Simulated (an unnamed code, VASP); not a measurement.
Al in VASP and in the unnamed code

```
Al
1.0
     0.02530    2.02398    2.02398
     2.02398    0.02530    2.02398
     2.04928    2.04928    0.00000
Al
1
Direct
  0.00000 0.00000 0.00000
```

Change from the starting cell: strain +0.0250 x Voigt [0, 0, 0, 0, 0, 1], atoms carried along.

Alike in both runs: task single point; functional r2SCAN; k mesh 20 × 20 × 20; occupations gaussian, width 0.15 eV; no spin polarisation.

|  | VASP | unnamed code |
| --- | --- | --- |
| version | VASP 6.6.1 | unnamed code |
| potentials or method | VASP PAW PBE potentials, release 64 (Al) | scalar-relativistic, plane waves, PAW |
| plane-wave cutoff (eV) | 520 | 500 |
| valence electrons in the cell | 3 | 3 |

```csv
,VASP,unnamed code,unnamed code less VASP
gap on the k mesh at the Fermi level (eV),none,none,-
pressure (GPa),-3.7,-3.4,+0.29
"traceless stress, the component that is largest in VASP (GPa)",-0.97,-0.98,-0.007
```

VASP's potentials were made for PBE, not for r2SCAN. A gap of «none» marks a metal or a gap that the smearing closes.

Run times:

|  | VASP | unnamed code |
| --- | --- | --- |
| wall time | not given | 16 s |
| run on | 1 core | 1 thread |
| processor | Intel Xeon 6975P-C (Granite Rapids) | Arm Neoverse V1 |
| launch command | `mpirun -np 1 vasp_std > vasp.out` | `dft run input.yaml --threads 1 --pin off --max-ram 2560MiB --backend cpu --events-out ev --progress --plain --runs-dir out` |

Each run was timed once on a shared host, so it is rough. A run may also have computed things that aren't shown. The unnamed code was a development build. These times show the scale of the cost.
